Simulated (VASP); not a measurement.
# As (C2/m) in VASP: further runs

The runs below take As through single point, relaxation of cell and atoms, with PBE.

All numbers are computed with VASP 6.6.1; they aren't measurements. Logs are shortened: lines on timing, memory, paths and dates and some standing lists are left out, and cuts for length are marked.

**1. The cell of the first run**

Symmetry: C2/m, No. 12, monoclinic system. Conventional cell: a = 5.931 Å, b = 3.764 Å, c = 4.645 Å, α = 90.00°, β = 117.67°, γ = 90.00°. As (site symmetry m) has 1 As at 1.26 Å within 1.7 Å.

**2. Single point, PBE**

The input, INCAR:

```
SYSTEM = As
ALGO     = Normal         ! electronic algorithm
EDIFF    = 1E-6           ! SCF threshold, eV
ENCUT    = 510            ! plane-wave cutoff, eV
GGA      = PE             ! functional
GGA_COMPAT= .FALSE.      
ISIF     = 2              ! what is computed and relaxed
ISMEAR   = 0              ! smearing method
LASPH    = .TRUE.         ! aspherical terms in the spheres
LCHARG   = .FALSE.        ! write CHGCAR
LREAL    = .FALSE.        ! projectors in reciprocal space
LWAVE    = .FALSE.        ! write WAVECAR
NBANDS   = 22             ! bands
NELM     = 120            ! most SCF steps
PREC     = Accurate       ! precision mode
SIGMA    = 0.1            ! smearing width, eV
```

The input, KPOINTS:

```
k-points
0
G
  6 6 4
  0 0 0
```

The input, POSCAR:

```
As
1.0
    2.9655314921     -1.8820669047      0.0000000000
    2.9655314921      1.8820669047      0.0000000000
   -2.1570385810      0.0000000000      4.1143003431
As
2
Direct
    0.0640000000      0.0640000000      0.1530000000
    0.9360000000      0.9360000000      0.8470000000
```

Potentials or basis: VASP PAW PBE potentials, release 64 (As_d).

On the command line:

```
> cat potpaw_PBE.64/As_d/POTCAR > POTCAR
> mpirun -np 1 vasp_std > vasp.out
```

OUTCAR:

```text
SYSTEM = As
   EDIFF = 1E-6
   ENCUT = 510
   GGA = PE
   ISIF = 2
   ISMEAR = 0
   LASPH = .TRUE.
   LREAL = .FALSE.
   NELM = 120
   PREC = Accurate

 ion  position               nearest neighbor table
   1  0.064  0.064  0.153-   2 1.26
   2  0.936  0.936  0.847-   1 1.26

 -----------------------------------------------------------------------------
|                                                                             |
|           W    W    AA    RRRRR   N    N  II  N    N   GGGG   !!!           |
|           W    W   A  A   R    R  NN   N  II  NN   N  G    G  !!!           |
|           W    W  A    A  R    R  N N  N  II  N N  N  G       !!!           |
|           W WW W  AAAAAA  RRRRR   N  N N  II  N  N N  G  GGG   !            |
|           WW  WW  A    A  R   R   N   NN  II  N   NN  G    G                |
|           W    W  A    A  R    R  N    N  II  N    N   GGGG   !!!           |
|                                                                             |
|     The distance between some ions is very small. Please check the          |
|     nearest-neighbor list in the OUTCAR file.                               |
|     I HOPE YOU KNOW WHAT YOU ARE DOING!                                     |
|                                                                             |
 -----------------------------------------------------------------------------

  LATTYP: Found a base centered monoclinic cell.
 ALAT       =     5.9310629842
 B/A-ratio  =     0.6346474181
 C/A-ratio  =     0.7832421112
 COS(beta)  =    -0.4643327837

  Lattice vectors:

 A1 = (   2.9655314921,  -1.8820669047,   0.0000000000)
 A2 = (   2.9655314921,   1.8820669047,   0.0000000000)
 A3 = (  -2.1570385810,   0.0000000000,   4.1143003431)

Analysis of symmetry for initial positions (statically):
=====================================================================
 Subroutine PRICEL returns:
 Original cell was already a primitive cell.

 Routine SETGRP: Setting up the symmetry group for a
 base centered monoclinic supercell.

 Subroutine GETGRP returns: Found  4 space group operations
 (whereof  4 operations were pure point group operations)
 out of a pool of  4 trial point group operations.

The static configuration has the point symmetry C_2h.

Analysis of symmetry for dynamics (positions and initial velocities):
=====================================================================
 Subroutine PRICEL returns:
 Original cell was already a primitive cell.

 Routine SETGRP: Setting up the symmetry group for a
 base centered monoclinic supercell.

 Subroutine GETGRP returns: Found  4 space group operations
 (whereof  4 operations were pure point group operations)
 out of a pool of  4 trial point group operations.

The dynamic configuration has the point symmetry C_2h.

 Subroutine INISYM returns: Found  4 space group operations
 (whereof  4 operations are pure point group operations),
 and found     1 'primitive' translations

----------------------------------------------------------------------------------------

                                     Primitive cell

  volume of cell :      45.9265

  direct lattice vectors                    reciprocal lattice vectors
     2.965531492 -1.882066905  0.000000000     0.168603841 -0.265665370  0.088395343
     2.965531492  1.882066905  0.000000000     0.168603841  0.265665370  0.088395343
    -2.157038581  0.000000000  4.114300343     0.000000000  0.000000000  0.243054691

  length of vectors
     3.512342931  3.512342931  4.645458293     0.326831884  0.326831884  0.243054691

  position of ions in fractional coordinates (direct lattice)
     0.064000000  0.064000000  0.153000000
     0.936000000  0.936000000  0.847000000

  ion indices of the primitive-cell ions
   primitive index   ion index
                 1           1
                 2           2

----------------------------------------------------------------------------------------

 KPOINTS: k-points

Automatic generation of k-mesh.
 Grid dimensions read from file:
 generate k-points for:    6    6    4

 Generating k-lattice:

  Cartesian coordinates                     Fractional coordinates (reciprocal lattice)
     0.028100640 -0.044277562  0.014732557     0.166666667  0.000000000  0.000000000
     0.028100640  0.044277562  0.014732557     0.000000000  0.166666667  0.000000000
     0.000000000  0.000000000  0.060763673     0.000000000  0.000000000  0.250000000

  Length of vectors
     0.054471981  0.054471981  0.060763673

  Shift w.r.t. Gamma in fractional coordinates (k-lattice)
     0.000000000  0.000000000  0.000000000

 Subroutine IBZKPT returns following result:
 ===========================================

 Found     47 irreducible k-points:

 Following reciprocal coordinates:
            Coordinates               Weight
  0.000000  0.000000  0.000000      1.000000
  0.166667  0.000000 -0.000000      4.000000
  0.333333  0.000000  0.000000      4.000000
  0.500000  0.000000  0.000000      2.000000
  0.166667  0.166667 -0.000000      2.000000
  0.333333  0.166667  0.000000      4.000000
[... 16 lines left out ...]
 -0.333333  0.166667  0.250000      4.000000
 -0.166667  0.166667  0.250000      4.000000
 [... further k-points ...]
   k-points           NKPTS =     47   k-points in BZ     NKDIM =     47   number of bands    NBANDS=     22
   number of dos      NEDOS =    301   number of ions     NIONS =      2
   total plane-waves  NPLWV =  28224
   dimension x,y,z NGX =    28 NGY =   28 NGZ =   36
   dimension x,y,z NGXF=    56 NGYF=   56 NGZF=   72
   ions per type =               2
   NGX,Y,Z   is equivalent  to a cutoff of  13.25, 13.25, 12.88 a.u.
   NGXF,Y,Z  is equivalent  to a cutoff of  26.51, 26.51, 25.77 a.u.
 SYSTEM =  As
   PREC   = accura    normal or accurate (medium, high low for compatibility)
   ISTART =      0    job   : 0-new  1-cont  2-samecut
   ICHARG =      2    charge: 1-file 2-atom 10-const
   ISPIN  =      1    spin polarized calculation?
   LNONCOLLINEAR =      F non collinear calculations
   LSORBIT =      F    spin-orbit coupling
   LASPH  =      T    aspherical Exc in radial PAW
   ENCUT  =  510.0 eV  37.48 Ry    6.12 a.u.   6.47  6.47  8.55*2*pi/ulx,y,z
   NELM   =    120;   NELMIN=  2; NELMDL= -5     # of ELM steps
   EDIFF  = 0.1E-05   stopping-criterion for ELM
   LREAL  =      F    real-space projection
[... 7 lines left out ...]
   TEBEG  =    0.0;   TEEND  =   0.0 temperature during run
   PSTRESS=    0.0 pullay stress
   NELECT =      30.0000    total number of electrons
   NUPDOWN=      -1.0000    fix difference up-down
   EMIN   =  10.00;   EMAX   =-10.00  energy-range for DOS
   EFERMI =   0.00;   METHOD = LEGACY
   ISMEAR =     0;   SIGMA  =   0.10  broadening in eV -4-tet -1-fermi 0-gaus
   EFERMI_NEDOS =   21; number of points for ismear=-14 and -15
   IALGO  =     38    algorithm
   IMIX   =      4    mixing-type and parameters
     AMIX     =   0.40;   BMIX     =  1.00
     AMIX_MAG =   1.60;   BMIX_MAG =  1.00
  volume/ion in A,a.u.               =      22.96       154.96
  Fermi-wavevector in a.u.,A,eV,Ry     =   1.420455  2.684270 27.452360  2.017692
  Thomas-Fermi vector in A             =   2.541368
   LORBIT       =      0    0 simple, 1 ext, 2 COOP (PROOUT), +10 PAW based schemes
   GGA     = PE    functional components
   LHFCALC =     F    Hartree Fock is set to
   AEXX    =    0.0000 exact exchange contribution
   IVDW    =     0    specifies the selected vdW correction
   LEPSILON=     F    determine dielectric tensor
   LRPA    =     F    only Hartree local field effects (RPA)
 non-spin polarized calculation
 Gauss-broadening in eV      SIGMA  =   0.10
  energy-cutoff  :      510.00
  volume of cell :       45.93
 maximum number of plane-waves:      1217
 NGX is ok and might be reduce to    28

 number of electron      29.9999998 magnetization

 Free energy of the ion-electron system (eV)
  ---------------------------------------------------
  ext. energy  EPLUGINS =         0.00000000
  ---------------------------------------------------
  free energy    TOTEN  =        32.35425289 eV

  energy without entropy =       32.35839176  energy(sigma->0) =       32.35632232

 E-fermi :   4.0378     XC(G=0):  -9.8334

 val. band max:        3.9710967017   @ k =  -0.3333   0.3333   0.0000
 cond. band min:       4.0635275137   @ k =   0.3333   0.3333   0.2500
 fundamental gap:      0.0924308120
 Fermi energy:         4.0377801951

 k-point     1 :       0.0000    0.0000    0.0000
  band No.  band energies     occupation
      1     -41.3798      2.00000
      2     -40.3159      2.00000
      3     -40.3116      2.00000
      4     -37.9695      2.00000
      5     -37.1899      2.00000
      6     -37.1845      2.00000
[... 14 lines left out ...]
     21      11.7212      0.00000
     22      14.4306      0.00000

 k-point     2 :       0.1667    0.0000   -0.0000
  band No.  band energies     occupation
      1     -41.3796      2.00000
      2     -40.3164      2.00000
      3     -40.3119      2.00000
      4     -37.9691      2.00000
      5     -37.1897      2.00000
      6     -37.1847      2.00000
[... 14 lines left out ...]
     21      12.8446      0.00000
     22      13.9064      0.00000

 k-point     3 :       0.3333    0.0000    0.0000
  band No.  band energies     occupation
      1     -41.3792      2.00000
      2     -40.3177      2.00000
      3     -40.3124      2.00000
      4     -37.9685      2.00000
      5     -37.1893      2.00000
      6     -37.1850      2.00000
[... 14 lines left out ...]
     21      13.4086      0.00000
     22      14.2121      0.00000
[... 476 lines left out ...]
 k-point    23 :      -0.3333    0.1667    0.2500
  band No.  band energies     occupation
      1     -41.3790      2.00000
      2     -40.3180      2.00000
      3     -40.3131      2.00000
      4     -37.9681      2.00000
      5     -37.1892      2.00000
      6     -37.1846      2.00000
[... 14 lines left out ...]
     21      15.0724      0.00000
     22      16.6390      0.00000

 k-point    24 :      -0.1667    0.1667    0.2500
  band No.  band energies     occupation
      1     -41.3791      2.00000
      2     -40.3175      2.00000
      3     -40.3124      2.00000
      4     -37.9687      2.00000
      5     -37.1891      2.00000
      6     -37.1844      2.00000
[... 14 lines left out ...]
     21      14.1149      0.00000
     22      14.5057      0.00000

 [... further k-points ...]
[... 5 lines left out ...]
  --------------------------------------------------------------------------------------
  -------------------------------------------------------------------------------------
  Total        3.1233180      1.0560629    250.7974809      0.0000000      0.0000000     19.5754836
  in kB      108.9590247     36.8414558   8749.2367103      0.0000000      0.0000000    682.9037499
  external PRESSURE =    2965.0123969 kB  Pullay stress =       0.0000000 kB

 VOLUME and BASIS-vectors are now :
 -----------------------------------------------------------------------------
  energy-cutoff  :      510.00
  volume of cell :       45.93
      direct lattice vectors                 reciprocal lattice vectors
     2.965531492 -1.882066905  0.000000000     0.168603841 -0.265665370  0.088395343
     2.965531492  1.882066905  0.000000000     0.168603841  0.265665370  0.088395343
    -2.157038581  0.000000000  4.114300343     0.000000000  0.000000000  0.243054691

 POSITION                                       TOTAL-FORCE (eV/Angst)
 -----------------------------------------------------------------------------------
      0.04956      0.00000      0.62949        15.574492      0.000000    200.209949
      3.72446      0.00000      3.48481       -15.574492      0.000000   -200.209949
 -----------------------------------------------------------------------------------
    total drift:                               -0.000000     -0.000000      0.000000

  FREE ENERGIE OF THE ION-ELECTRON SYSTEM (eV)
  ---------------------------------------------------
  free  energy   TOTEN  =        32.3542528898 eV

  energy  without entropy=       32.3583917554  energy(sigma->0) =       32.35632232
```

Run time: 41 s. Hardware: 1 thread of Intel Xeon Platinum 8259CL at 2.50GHz (Skylake/Cascade Lake), shared host; peak memory 0.19 GiB.

Results:

- Free energy: 32.3543 eV
- Pressure: 296.5 GPa
- Largest force: 200.815 eV/Å
- Band gap on the k mesh: zero (bands 15 and 16 overlap by 1.50 eV)

Forces on the atoms (eV/Å):
```
As    15.574    0.000  200.210
As   -15.574    0.000 -200.210
```

Caveat: the k points lie up to 0.38 Å⁻¹ apart, too coarse for converged energies and pressures of a metal; atoms lie so close that the PAW spheres overlap strongly, which falsifies energies and pressures; this functional lacks dispersion, which binds layers or chains, so the pressure and a relaxed spacing across them are unreliable; forces of over 1 eV/Å act on the atoms, so gaps and moduli don't describe the material at rest.

(Part 1 of 2 ends here.)

The gap in the log of VASP goes by the Fermi energy; the results here count the filled bands.